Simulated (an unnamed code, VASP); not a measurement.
## One calculation of LaSc2F, two programs

```
CELL_PARAMETERS angstrom
-2.67939 2.67939 2.93713
2.67939 -2.67939 2.93713
2.67939 2.67939 -2.93713
ATOMIC_POSITIONS crystal
La 0.50000 0.50000 0.00000
Sc 0.50000 0.00000 0.50000
Sc 0.00000 0.50000 0.50000
F 0.00000 0.00000 0.00000
```

Alike in both runs: task relaxation of cell and atoms; functional PBE; k mesh 4 × 4 × 4; occupations gaussian, width 0.1 eV; no spin polarisation.

|  | VASP | unnamed code |
| --- | --- | --- |
| version | VASP 6.6.1 | unnamed code |
| potentials or method | VASP PAW PBE potentials, release 64 (La, Sc_sv, F), cutoff 600 eV | scalar-relativistic, plane waves, PAW |
| valence electrons in the cell | 40 | 40 |

The unnamed code gave:

```
gap on the k mesh at the Fermi level, each at its own relaxed structure (eV)  : none
relaxed volume (Å³/atom)                                                      : 25.27
relaxed length of the cell vector where the two differ most in proportion (Å) : 5.113
```

Q: What did VASP give for the same quantities?

A: gap on the k mesh at the Fermi level, each at its own relaxed structure (eV): none; relaxed volume (Å³/atom): 25.13; relaxed length of the cell vector where the two differ most in proportion (Å): 5.102.

A gap of «none» marks a metal or a gap that the smearing closes.

The k mesh is coarse, so the values compare programs but aren't converged. Spin-orbit coupling is off throughout. Noted on VASP's run: the volume moved by over 15 %.

Run times:

- unnamed code: 31 s of wall time on 1 thread of an Arm Neoverse V1, started by `dft run input.yaml --threads 1 --pin off --max-ram 2560MiB --backend cpu --events-out ev --progress --plain --runs-dir out`.

Each time is that of a single run on a host shared with other jobs, which can slow it. The unnamed code's time covers its whole relaxation, of 10 steps. The unnamed code was a development build. These times show the scale of the cost.
